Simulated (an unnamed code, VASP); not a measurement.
One calculation of Ir8O13, two programs

The input INCAR:

```
PREC     = Accurate       # precision mode
ENCUT    = 600            # plane-wave cutoff, eV
EDIFF    = 1E-6           # SCF threshold, eV
ISMEAR   = 0              # smearing method
SIGMA    = 0.1            # smearing width, eV
LREAL    = False          # projectors in reciprocal space
LASPH    = True           # aspherical terms in the spheres
NELM     = 120            # most SCF steps
ALGO     = Normal         # electronic algorithm
ISIF     = 2              # what is computed and relaxed
LWAVE    = False          # write WAVECAR
LCHARG   = False          # write CHGCAR
GGA      = PE             # functional
NBANDS   = 91             # bands
GGA_COMPAT= False
```

File KPOINTS:

```
regular mesh
0
Gamma
  5 5 5
```

The input POSCAR:

```
Ir8O13
1.0
    0.0737980000      0.0026600000      6.0966730000
    4.5089020000      4.4967890000      0.0544470000
   -4.4436900000      4.4315760000     -0.0506590000
Ir O
8 13
Direct
    0.0186313614      0.9955718265      0.0199790232
    0.4684495717      0.0431967972      0.0239617980
    0.0117196830      0.4980014073      0.5039692003
    0.4775425256      0.4953946029      0.4735475059
    0.2940782459      0.4671452592      0.0516616710
    0.7507776335      0.5046221670      0.9994146904
    0.2431045267      0.0002012085      0.4207645454
    0.7437015475      0.9990262439      0.5073404783
    0.0174021658      0.3035431278      0.0240831123
    0.0044362237      0.8056786934      0.4860648827
    0.4893865180      0.8039307119      0.4697867255
    0.7497067241      0.4973359830      0.3040017543
    0.2452118976      0.0070861692      0.8154925648
    0.7398084521      0.0104026729      0.8219121355
    0.0270562832      0.6856173047      0.0281349894
    0.5004725699      0.6875171541      0.0056543384
    0.9987267093      0.1934581933      0.4909133552
    0.4840682242      0.1903319942      0.4844377869
    0.2580757164      0.4967396684      0.6932890569
    0.7429993911      0.4954820859      0.6908535367
    0.7432921893      0.0133716461      0.2001423261
```

Input for the unnamed code:

```yaml
crystal:
  lattice:
    - [0.073798, 0.00266, 6.096673]
    - [4.508902, 4.496789, 0.054447]
    - [-4.44369, 4.431576, -0.050659]
  atoms:
    - { symbol: Ir, position: [0.0186313614, 0.9955718265, 0.0199790232] }
    - { symbol: Ir, position: [0.4684495717, 0.0431967972, 0.023961798] }
    - { symbol: Ir, position: [0.011719683, 0.4980014073, 0.5039692003] }
    - { symbol: Ir, position: [0.4775425256, 0.4953946029, 0.4735475059] }
    - { symbol: Ir, position: [0.2940782459, 0.4671452592, 0.051661671] }
    - { symbol: Ir, position: [0.7507776335, 0.504622167, 0.9994146904] }
    - { symbol: Ir, position: [0.2431045267, 0.0002012085, 0.4207645454] }
    - { symbol: Ir, position: [0.7437015475, 0.9990262439, 0.5073404783] }
    - { symbol: O, position: [0.0174021658, 0.3035431278, 0.0240831123] }
    - { symbol: O, position: [0.0044362237, 0.8056786934, 0.4860648827] }
    - { symbol: O, position: [0.489386518, 0.8039307119, 0.4697867255] }
    - { symbol: O, position: [0.7497067241, 0.497335983, 0.3040017543] }
    - { symbol: O, position: [0.2452118976, 0.0070861692, 0.8154925648] }
    - { symbol: O, position: [0.7398084521, 0.0104026729, 0.8219121355] }
    - { symbol: O, position: [0.0270562832, 0.6856173047, 0.0281349894] }
    - { symbol: O, position: [0.5004725699, 0.6875171541, 0.0056543384] }
    - { symbol: O, position: [0.9987267093, 0.1934581933, 0.4909133552] }
    - { symbol: O, position: [0.4840682242, 0.1903319942, 0.4844377869] }
    - { symbol: O, position: [0.2580757164, 0.4967396684, 0.6932890569] }
    - { symbol: O, position: [0.7429993911, 0.4954820859, 0.6908535367] }
    - { symbol: O, position: [0.7432921893, 0.0133716461, 0.2001423261] }
basis:
  ecutwfc: 420
kpoints:
  mp_grid: { grid: [5, 5, 5] }
hamiltonian:
  xc: pbe
scf:
  occupations: { method: gaussian, width: 0.1 }
  n_extra_bands: 10
output:
  forces: true
  stress: true
  eigenvalues: true
  populations: true
  dos:
    method: { smearing: { sigma: 0.1, scheme: gaussian } }
    projected: true
    de: 0.02
  write_density: true
  write_potential: true
  elf: true
  volumetric_format: npy
```

Alike in both runs: task single point; functional PBE; k mesh 5 × 5 × 5; occupations gaussian, width 0.1 eV; no spin polarisation.

```csv
,VASP,unnamed code
version,VASP 6.6.1,unnamed code
potentials or method,"VASP PAW PBE potentials, release 64 (Ir, O)","scalar-relativistic, plane waves, PAW"
plane-wave cutoff (eV),600,420
valence electrons in the cell,150,214
```

|  | VASP | unnamed code | unnamed code less VASP |
| --- | --- | --- | --- |
| gap on the k mesh at the Fermi level (eV) | none | none | - |
| pressure (GPa) | 2.3 | 0.3 | -1.99 |
| traceless stress, the component that is largest in VASP (GPa) | 1.03 | 0.45 | -0.583 |
| rms of the force components (eV/Å) | 0.147 | 0.102 | -0.0451 |

Atom by atom the forces differ by 0.093 eV/Å (rms over components). A gap of «none» marks a metal or a gap that the smearing closes. The functional is the same, so the differences come from potentials, cutoffs and numerics. VASP's potentials hold 150 valence electrons a cell and the unnamed code's 214, so a difference there can come from the potentials and not from the codes.

Spin-orbit coupling is off throughout.

Time and hardware:

- unnamed code: 93 s of wall time on 4 threads of an Intel Xeon Platinum 8259CL (Skylake/Cascade Lake), started by `dft run input.yaml --threads 4 --pin off --max-ram 9216MiB --backend cpu --events-out ev --progress --plain --runs-dir out`.

Each run was timed once on a shared host, so it is rough. A time includes anything else that the run computed. The unnamed code was a development build.
